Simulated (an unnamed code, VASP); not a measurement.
Ga2SbP3: VASP beside the unnamed code

INCAR

```
ALGO = Normal
EDIFF = 1E-6
EDIFFG = -0.01
ENCUT = 600
GGA = PE
IBRION = 2
ISIF = 3
ISMEAR = 0
LASPH = True
LCHARG = False
LREAL = False
LWAVE = False
NELM = 100
NSW = 100
PREC = Accurate
SIGMA = 0.1
```

Contents of KPOINTS:

```
k-points
0
Gamma
  12 12 4
```

The input POSCAR:

```
Ga2SbP3
1.0
    3.4011111259      0.0000000000      0.0000000000
    0.0000000000      3.4011111259      0.0000000000
    0.0000000000      0.0000000000      9.3239718100
Ga Sb P
2 1 3
Direct
    0.5000000000      0.5000000000      0.8380894317
    0.5000000000      0.5000000000      0.1619105683
    0.5000000000      0.5000000000      0.5000000000
    0.0000000000      0.0000000000      0.0000000000
    0.0000000000      0.0000000000      0.7113238307
    0.0000000000      0.0000000000      0.2886761693
```

Input for the unnamed code:

```yaml
crystal:
  lattice:
    - [3.4011111259, 0.0, 0.0]
    - [0.0, 3.4011111259, 0.0]
    - [0.0, 0.0, 9.32397181]
  atoms:
    - { symbol: Ga, position: [0.5, 0.5, 0.8380894317] }
    - { symbol: Ga, position: [0.5, 0.5, 0.1619105683] }
    - { symbol: Sb, position: [0.5, 0.5, 0.5] }
    - { symbol: P, position: [0.0, 0.0, 0.0] }
    - { symbol: P, position: [0.0, 0.0, 0.7113238307] }
    - { symbol: P, position: [0.0, 0.0, 0.2886761693] }
basis:
  ecutwfc: 420
kpoints:
  mp_grid: { grid: [12, 12, 4] }
hamiltonian:
  xc: pbe
scf:
  occupations: { method: gaussian, width: 0.1 }
output:
  forces: true
  stress: true
  eigenvalues: true
relax:
  adjacent_minimum: "off"
  f_tol: 0.01
  max_steps: 80
  cell: { stress_tol: 0.05 }
```

Change from the starting cell: species swapped into the MgSc3Ru2 type (P4/mmm, No. 123).

Alike in both runs: task relaxation of cell and atoms; functional PBE; k mesh 12 × 12 × 4; occupations gaussian, width 0.1 eV; no spin polarisation.

|  | VASP | unnamed code |
| --- | --- | --- |
| version | VASP 6.6.1 | unnamed code |
| potentials or method | VASP PAW PBE potentials, release 64 (Ga_d, Sb, P) | scalar-relativistic, plane waves, PAW |
| plane-wave cutoff (eV) | 600 | 420 |
| valence electrons in the cell | 46 | 56 |

```tsv
	VASP	unnamed code	unnamed code less VASP
gap on the k mesh at the Fermi level, each at its own relaxed structure (eV)	none	none	-
relaxed volume (Å³/atom)	18.13	18.16	+0.032
relaxed length of the cell vector where the two differ most in proportion (Å)	9.058	9.067	+0.0098
```

A gap of «none» marks a metal or a gap that the smearing closes. VASP's potentials hold 46 valence electrons a cell and the unnamed code's 56, so a difference there can come from the potentials and not from the codes.

Spin-orbit coupling is off throughout. Noted on VASP's run: too few bands were computed for a metal, which touches its energy and stress.

Time and hardware:

- unnamed code: 169 s of wall time on 1 thread of an Intel Xeon Platinum 8375C (Ice Lake), started by `dft run input.yaml --threads 1 --pin off --max-ram 2560MiB --backend cpu --events-out ev --progress --plain --runs-dir out`.

Each time is that of a single run on a shared host, so it is rough. The unnamed code's time covers its whole relaxation, of 8 steps. The unnamed code was a development build. These times show the scale of the cost.
